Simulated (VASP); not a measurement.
# Ru2C: single point with PBE

Crystal: Ru2C.

```
Ru C
1.0
     2.66117    0.00000    0.00000
    -1.33058    2.30464    0.00000
     0.00000    0.00000   11.18606
Ru C
4 2
Direct
  0.66667 0.33333 0.78633
  0.33333 0.66667 0.59774
  0.33333 0.66667 0.21367
  0.66667 0.33333 0.40226
  0.33333 0.66667 0.01229
  0.66667 0.33333 0.98771
```

* Program: VASP 6.6.1
* Task: single point
* Functional: PBE
* Potentials or basis: VASP PAW PBE potentials, release 64 (Ru_pv, C)
* Cutoff: 600 eV
* k mesh: 7 × 7 × 2
* Occupations: gaussian, width 0.2 eV
* Spin: no spin polarisation

The pressure is -0.2 GPa. The largest force is 0.035 eV/Å and the band gap on the k mesh is zero (bands 32 and 33 overlap by 2.26 eV).

Forces in eV/Å, atoms in the order of the input:
```
Ru   0.000  0.000 -0.015
Ru   0.000  0.000  0.014
Ru   0.000  0.000  0.015
Ru   0.000  0.000 -0.014
C    0.000  0.000  0.035
C    0.000  0.000 -0.035
```

Levels at points of the mesh, in eV from the Fermi level:
| k point | band 29 | band 30 | band 31 | band 32 | band 33 | band 34 | band 35 | band 36 |
| --- | --- | --- | --- | --- | --- | --- | --- | --- |
| (0.00, 0.00, 0.00) | -2.08 | -2.08 | -1.57 | -0.68 | -0.68 | 0.11 | 0.11 | 1.06 |
| (0.00, 0.00, 0.50) | -2.08 | -2.08 | -0.74 | -0.74 | -0.48 | 0.23 | 0.23 | 0.94 |

It took 62 s on 1 thread of Intel Xeon 8481C, with other jobs on the host, peak memory 0.23 GiB.

Caveat: the k points lie up to 0.39 Å⁻¹ apart, too coarse for converged energies and pressures of a metal.
